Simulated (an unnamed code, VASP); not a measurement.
# Two plane-wave programs on Cd

Contents of POSCAR:

```
Cd
1.0
    0.0000000000      3.0772608027      3.0772608027
    3.0772608027      0.0000000000      3.0772608027
    3.0772608027      3.0772608027      0.0000000000
Cd
2
Direct
    0.1250000000      0.1250000000      0.1250000000
    0.8750000000      0.8750000000      0.8750000000
```

Contents of INCAR.step1:

```
SYSTEM = Cd
ALGO = Normal
EDIFF = 1E-5
EDIFFG = -0.005
ENCUT = 700
GGA = PE
GGA_COMPAT = .False.
IBRION = 2
ISIF = 3
ISMEAR = -1
LASPH = .True.
LCHARG = .False.
LREAL = .False.
LWAVE = .True.
NELM = 120
NELMIN = 4
NSW = 100
PREC = Accurate
SIGMA = 0.1
```

The input INCAR.step2:

```
SYSTEM = Cd
ALGO = Normal
EDIFF = 1E-7
EDIFFG = -0.01
ENCUT = 700
GGA_COMPAT = .False.
IBRION = 2
ISIF = 3
ISMEAR = -1
ISTART = 1
LASPH = .True.
LCHARG = .False.
LMIXTAU = .True.
LREAL = .False.
LWAVE = .False.
METAGGA = R2SCAN
NELM = 120
NELMIN = 4
NSW = 80
PREC = Accurate
SIGMA = 0.1
```

File KPOINTS:

```
k-points
0
Gamma
  9 9 9
  0 0 0
```

Input for the unnamed code:

```yaml
crystal:
  lattice:
    - [0.0, 3.0772608027, 3.0772608027]
    - [3.0772608027, 0.0, 3.0772608027]
    - [3.0772608027, 3.0772608027, 0.0]
  atoms:
    - { symbol: Cd, position: [0.125, 0.125, 0.125] }
    - { symbol: Cd, position: [0.875, 0.875, 0.875] }
hamiltonian:
  xc: r2scan
  pseudopotentials:
    kind: paw
    paw:
      Cd: "pseudopotentials/Cd.paw"
basis:
  ecutwfc: 500
  fft_grid_basis: typed
kpoints:
  mp_grid: { grid: [9, 9, 9], shift: [0, 0, 0] }
magnetization:
  spin_polarized: false
scf:
  occupations: { method: fermi_dirac, width: 0.1 }
relax:
  max_steps: 60
  f_tol: 0.01
  cell: {}
```

Alike in both runs: task relaxation of cell and atoms; functional r2SCAN; k mesh 9 × 9 × 9; occupations fermi-dirac, width 0.1 eV; no spin polarisation.

```csv
,VASP,unnamed code
version,VASP 6.6.1,unnamed code
potentials or method,"VASP PAW PBE potentials, release 64 (Cd_sv_GW)","plane waves (500 eV) with PAW, scalar-relativistic"
plane-wave cutoff (eV),700,500
valence electrons in the cell,40,40
```

VASP gave:

- relaxed volume (Å³/atom): 34.18
- relaxed length of the cell vector where the two differ most in proportion (Å): 4.589

What did the unnamed code give for the same quantities?

Relaxed volume (Å³/atom): 34.44; relaxed length of the cell vector where the two differ most in proportion (Å): 4.601.

VASP's potentials were made for PBE, not for r2SCAN.

Noted on VASP's run: the volume moved by over 15 %.

Cost of the runs:

|  | unnamed code | VASP |
| --- | --- | --- |
| wall time | 57 s | not given |
| run on | 1 thread | 1 core |
| processor | Intel Xeon Platinum 8259CL (Skylake/Cascade Lake) | Intel Xeon 6975P-C (Granite Rapids) |
| launch command | `dft run input.yaml --threads 1 --pin off --max-ram 3584MiB --backend cpu --events-out ev --progress --plain --runs-dir out` | `mpirun -np 1 vasp_std > vasp.out` |

Each time is that of a single run on a host shared with other jobs, which can slow it. The unnamed code's time covers its whole relaxation, of 7 steps. The unnamed code was a development build.
